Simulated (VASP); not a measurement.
# SrO (I4/mmm) in VASP: electric field gradients with PBE

Aim: the electric field gradients of SrO with PBE.

All numbers are computed with VASP 6.6.1; they aren't measurements. Logs are shortened: lines on timing, memory, paths and dates and some standing lists are left out, and cuts for length are marked.

## 1. The cell of the first run

Symmetry: I4/mmm, No. 139, tetragonal system. The conventional cell has a = 3.653 Å, b = 3.653 Å, c = 5.088 Å, α = 90.00°, β = 90.00°, γ = 90.00°. Sr (site symmetry 4/mmm) has 6 O at 2.54 to 2.58 Å within 3.4 Å. Within 3.4 Å of O (site symmetry 4/mmm) lie 6 Sr at 2.54 to 2.58 Å.

## 2. Electric field gradients, PBE

INCAR

```
ALGO     = Normal         # electronic algorithm
EDIFF    = 1E-8           # SCF threshold, eV
ENCUT    = 520            # plane-wave cutoff, eV
GGA      = PE             # functional
GGA_COMPAT= F            
ISIF     = 2              # what is computed and relaxed
ISMEAR   = 0              # smearing method
LASPH    = T              # aspherical terms in the spheres
LCHARG   = F              # write CHGCAR
LEFG     = T            
LREAL    = F              # projectors in reciprocal space
LWAVE    = F              # write WAVECAR
NBANDS   = 15             # bands
NELM     = 120            # most SCF steps
PREC     = Accurate       # precision mode
SIGMA    = 0.005          # smearing width, eV
```

KPOINTS

```
k-points
0
Gamma
  8 8 8
```

POSCAR

```
SrO
1.0
    0.0000000000      2.5827461778      2.5441020000
    2.5827461778      0.0000000000      2.5441020000
    2.5827461778      2.5827461778      0.0000000000
Sr O
1 1
Direct
    0.0000000000      0.0000000000      0.0000000000
    0.5000000000      0.5000000000      0.5000000000
```

Potentials or basis: VASP PAW PBE potentials, release 64 (Sr_sv, O).

On the command line:

```console
cat potpaw_PBE.64/Sr_sv/POTCAR potpaw_PBE.64/O/POTCAR > POTCAR
mpirun -np 1 vasp_std > vasp.out
```

OUTCAR:

```text
EDIFF = 1E-8
   ENCUT = 520
   GGA = PE
   ISIF = 2
   ISMEAR = 0
   LASPH = T
   LREAL = F
   NELM = 120
   PREC = Accurate

 ion  position               nearest neighbor table
   1  0.000  0.000  0.000-   2 2.54   2 2.54   2 2.58   2 2.58   2 2.58   2 2.58
   2  0.500  0.500  0.500-   1 2.54   1 2.54   1 2.58   1 2.58   1 2.58   1 2.58

  LATTYP: Found a body centered tetragonal cell.
 ALAT       =     3.6525546728
 C/A-ratio  =     1.3930534806

  Lattice vectors:

 A1 = (   0.0000000000,  -2.5827461778,  -2.5441020000)
 A2 = (   0.0000000000,   2.5827461778,  -2.5441020000)
 A3 = (   2.5827461778,   0.0000000000,   2.5441020000)

Analysis of symmetry for initial positions (statically):
=====================================================================
 Subroutine PRICEL returns:
 Original cell was already a primitive cell.

 Routine SETGRP: Setting up the symmetry group for a
 body centered tetragonal supercell.

 Subroutine GETGRP returns: Found 16 space group operations
 (whereof 16 operations were pure point group operations)
 out of a pool of 16 trial point group operations.

The static configuration has the point symmetry D_4h.

Analysis of symmetry for dynamics (positions and initial velocities):
=====================================================================
 Subroutine PRICEL returns:
 Original cell was already a primitive cell.

 Routine SETGRP: Setting up the symmetry group for a
 body centered tetragonal supercell.

 Subroutine GETGRP returns: Found 16 space group operations
 (whereof 16 operations were pure point group operations)
 out of a pool of 16 trial point group operations.

The dynamic configuration has the point symmetry D_4h.

 Subroutine INISYM returns: Found 16 space group operations
 (whereof 16 operations are pure point group operations),
 and found     1 'primitive' translations

----------------------------------------------------------------------------------------

                                     Primitive cell

  volume of cell :      33.9413

  direct lattice vectors                    reciprocal lattice vectors
     0.000000000  2.582746178  2.544102000    -0.193592388  0.193592388  0.196533001
     2.582746178  0.000000000  2.544102000     0.193592388 -0.193592388  0.196533001
     2.582746178  2.582746178  0.000000000     0.193592388  0.193592388 -0.196533001

  length of vectors
[... 136 lines left out ...]

 k-point     1 :       0.0000    0.0000    0.0000
  band No.  band energies     occupation
      1     -30.7131      2.00000
      2     -13.4226      2.00000
      3     -12.3530      2.00000
      4     -12.3530      2.00000
      5     -12.3432      2.00000
      6       1.6519      2.00000
      7       1.6519      2.00000
      8       1.7078      2.00000
      9       5.6577      0.00000
     10       7.8476      0.00000
     11       7.8476      0.00000
     12       7.9608      0.00000
     13       9.9531      0.00000
     14      10.1645      0.00000
[... 401 lines left out ...]
      2     -14.5902      2.00000
      3     -12.4886      2.00000
      4     -12.4727      2.00000
      5     -11.4763      2.00000
      6       0.0298      2.00000
      7       0.8167      2.00000
      8       1.0024      2.00000
      9       7.3004      0.00000
     10       8.7436      0.00000
     11      10.1395      0.00000
     12      10.3150      0.00000
     13      12.1530      0.00000
     14      12.5852      0.00000
     15      17.3781      0.00000

 [... further k-points ...]

------------------------ aborting loop because EDIFF is reached ----------------------------------------

  FORCE on cell =-STRESS in cart. coord.  units (eV):
  Direction    XX          YY          ZZ          XY          YZ          ZX
  --------------------------------------------------------------------------------------
  -------------------------------------------------------------------------------------
  Total        0.5966725      0.5966725      1.0681829      0.0000000     -0.0000000     -0.0000000
  in kB       28.1655778     28.1655778     50.4229473      0.0000000     -0.0000000     -0.0000000
  external PRESSURE =      35.5847010 kB  Pullay stress =       0.0000000 kB

 VOLUME and BASIS-vectors are now :
 -----------------------------------------------------------------------------
  energy-cutoff  :      520.00
  volume of cell :       33.94
      direct lattice vectors                 reciprocal lattice vectors
     0.000000000  2.582746178  2.544102000    -0.193592388  0.193592388  0.196533001
     2.582746178  0.000000000  2.544102000     0.193592388 -0.193592388  0.196533001
     2.582746178  2.582746178  0.000000000     0.193592388  0.193592388 -0.196533001

 POSITION                                       TOTAL-FORCE (eV/Angst)
 -----------------------------------------------------------------------------------
      0.00000      0.00000      0.00000         0.000000     -0.000000      0.000000
      2.58275      2.58275      2.54410        -0.000000      0.000000      0.000000
 -----------------------------------------------------------------------------------
    total drift:                                0.000000      0.000000      0.000000

  FREE ENERGIE OF THE ION-ELECTRON SYSTEM (eV)
  ---------------------------------------------------
  free  energy   TOTEN  =       -12.0379669577 eV

  energy  without entropy=      -12.0379669577  energy(sigma->0) =      -12.03796696

 Electric field gradients (V/A^2)
---------------------------------------------------------------------
 ion       V_xx      V_yy      V_zz      V_xy      V_xz      V_yz
---------------------------------------------------------------------
   1       7.928     7.928   -15.856     0.000     0.000     0.000
   2       2.619     2.619    -5.239    -0.000    -0.001    -0.001
---------------------------------------------------------------------

 Electric field gradients after diagonalization (V/A^2)
 (convention: |V_zz| > |V_xx| > |V_yy|)
----------------------------------------------------------------------
 ion       V_xx      V_yy      V_zz     asymmetry (V_yy - V_xx)/ V_zz
----------------------------------------------------------------------
   1       7.928     7.928   -15.856       0.000
   2       2.620     2.619    -5.239       0.000
----------------------------------------------------------------------

           NMR quadrupolar parameters

 Cq : quadrupolar parameter    Cq=e*Q*V_zz/h
 eta: asymmetry parameters     (V_yy - V_xx)/ V_zz
 Q  : nuclear electric quadrupole moment in mb (millibarn)
----------------------------------------------------------------------
 ion       Cq(MHz)       eta       Q (mb)
----------------------------------------------------------------------
   1      -0.038       0.000       1.000
   2      -0.013       0.000       1.000
----------------------------------------------------------------------
```

It took 18 s on 1 thread of Intel Xeon Platinum 8488C (Sapphire Rapids), shared host; peak memory 0.17 GiB.

Results:

- Free energy: -12.0380 eV
- Pressure: 3.6 GPa
- Band gap on the k mesh: 3.19 eV (least direct gap 3.33 eV)
- Largest electric field gradient by atom: Sr -15.9; O -5.2 V/Å²

Levels at points of the mesh, in eV from the valence-band top:
| k point | band 6 | band 7 | band 8 | band 9 | band 10 | band 11 |
| --- | --- | --- | --- | --- | --- | --- |
| (0.00, 0.00, 0.00) | -0.06 | -0.06 | 0.00 | 3.95 | 6.14 | 6.14 |
| (0.50, 0.00, 0.00) | -2.21 | -1.18 | -1.18 | 6.52 | 8.43 | 8.81 |
| (0.50, 0.50, 0.00) | -0.40 | -0.15 | -0.15 | 3.19 | 7.78 | 10.14 |
| (0.50, 0.00, 0.50) | -0.50 | -0.15 | -0.08 | 3.25 | 7.77 | 10.15 |

Electric field gradients, principal values (V/Å²):
```
atom  least  middle  greatest (by size)
1 Sr  7.928   7.928             -15.856
 2 O  2.619   2.620              -5.239
```

Caveat: the cell stands under pressure; without QUAD_EFG the Cq values of the log hold for a quadrupole moment of 1 mb, not for the nuclei. A k mesh can miss the band edges.
